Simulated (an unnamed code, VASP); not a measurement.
One calculation of Fe, two programs

The input INCAR:

```
SYSTEM = Fe
ALGO = Normal
EDIFF = 1E-6
ENCUT = 600
GGA = RE
GGA_COMPAT = .FALSE.
ISIF = 2
ISMEAR = -1
ISPIN = 2
LASPH = .TRUE.
LCHARG = .FALSE.
LMAXMIX = 4
LORBIT = 11
LREAL = .FALSE.
LWAVE = .FALSE.
MAGMOM = -2.213 -2.213
NBANDS = 19
NELM = 200
PREC = Accurate
SIGMA = 0.05
```

File KPOINTS:

```
k-points
0
G
  18 18 18
  0 0 0
```

Contents of POSCAR:

```
Fe
1.0
    2.7818800419      0.0000000000      0.0000000000
    0.0000000000      2.7818800419      0.0000000000
    0.0000000000      0.0000000000      2.7818800419
Fe
2
Direct
    0.0000000000      0.0000000000      0.0000000000
    0.5000000000      0.5000000000      0.5000000000
```

Input for the unnamed code:

```yaml
crystal:
  lattice:
    - [2.7818800419, 0.0, 0.0]
    - [0.0, 2.7818800419, 0.0]
    - [0.0, 0.0, 2.7818800419]
  atoms:
    - { symbol: Fe, position: [0.0, 0.0, 0.0], spin: -2.213 }
    - { symbol: Fe, position: [0.5, 0.5, 0.5], spin: -2.213 }
hamiltonian:
  xc: revpbe
  pseudopotentials:
    kind: paw
    paw:
      Fe: "pseudopotentials/Fe.paw"
basis:
  ecutwfc: 420
  fft_grid_basis: typed
kpoints:
  mp_grid: { grid: [18, 18, 18], shift: [0, 0, 0] }
magnetization:
  spin_polarized: true
scf:
  occupations: { method: fermi_dirac, width: 0.05 }
output:
  stress: true
```

Alike in both runs: task single point; functional revPBE; k mesh 18 × 18 × 18; occupations fermi-dirac, width 0.05 eV; collinear spin.

```csv
,VASP,unnamed code
version,VASP 6.6.1,unnamed code
potentials or method,"VASP PAW PBE potentials, release 64 (Fe)","plane waves (420 eV) with PAW, scalar-relativistic"
plane-wave cutoff (eV),600,420
valence electrons in the cell,16,32
```

|  | VASP | unnamed code | unnamed code less VASP |
| --- | --- | --- | --- |
| pressure (GPa) | 16.1 | 16.3 | +0.28 |
| net moment per atom (μB) | 2.12 | 2.10 | -0.015 |
| size of the moment on the site where the two differ most (μB) | 2.10 | 2.14 | +0.037 |

VASP's potentials were made for PBE, not for revPBE. Site moments also hang on the region over which each program counts them. With one functional, cell and mesh, what is left measures potentials, basis and numerics. VASP's potentials hold 16 valence electrons a cell and the unnamed code's 32, so a difference there can come from the potentials and not from the codes.
